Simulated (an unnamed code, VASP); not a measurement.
One calculation of WAu, two programs

```
W Au
1.0
     2.77113    0.00000    0.00000
     0.00000    2.77113    0.00000
     0.00000    0.00000    4.32876
W Au
1 1
Direct
  0.50000 0.50000 0.50000
  0.00000 0.00000 0.00000
```

Alike in both runs: functional PBE; k mesh 20 × 20 × 14; occupations gaussian, width 0.1 eV; no spin polarisation.

The unnamed code relaxed the structure, and its values are those at the end. VASP's run is a single point on that final structure, the one shown.

|  | VASP | unnamed code |
| --- | --- | --- |
| version | VASP 6.6.1 | unnamed code |
| potentials or method | VASP PAW PBE potentials, release 64 (W_sv, Au) | scalar-relativistic, plane waves, PAW |
| plane-wave cutoff (eV) | 520 | 420 |
| valence electrons in the cell | 25 | 33 |

```csv
,VASP,unnamed code,unnamed code less VASP
gap on the k mesh at the Fermi level (eV),none,none,-
pressure (GPa),0.0,0.0,-0.03
```

A gap of «none» marks a metal or a gap that the smearing closes. VASP's potentials hold 25 valence electrons a cell and the unnamed code's 33, so a difference there can come from the potentials and not from the codes.

Neither program's run includes spin-orbit coupling.

How long it took:

- unnamed code: 90 s of wall time on 1 thread of an Arm Neoverse V2, started by `dft run input.yaml --threads 1 --pin off --max-ram 2560MiB --backend cpu --events-out ev --progress --plain --runs-dir out`.

Each run was timed once on a host shared with other jobs, which can slow it. The unnamed code's time covers its whole relaxation, of 5 steps. The unnamed code was a development build. These times show the scale of the cost.
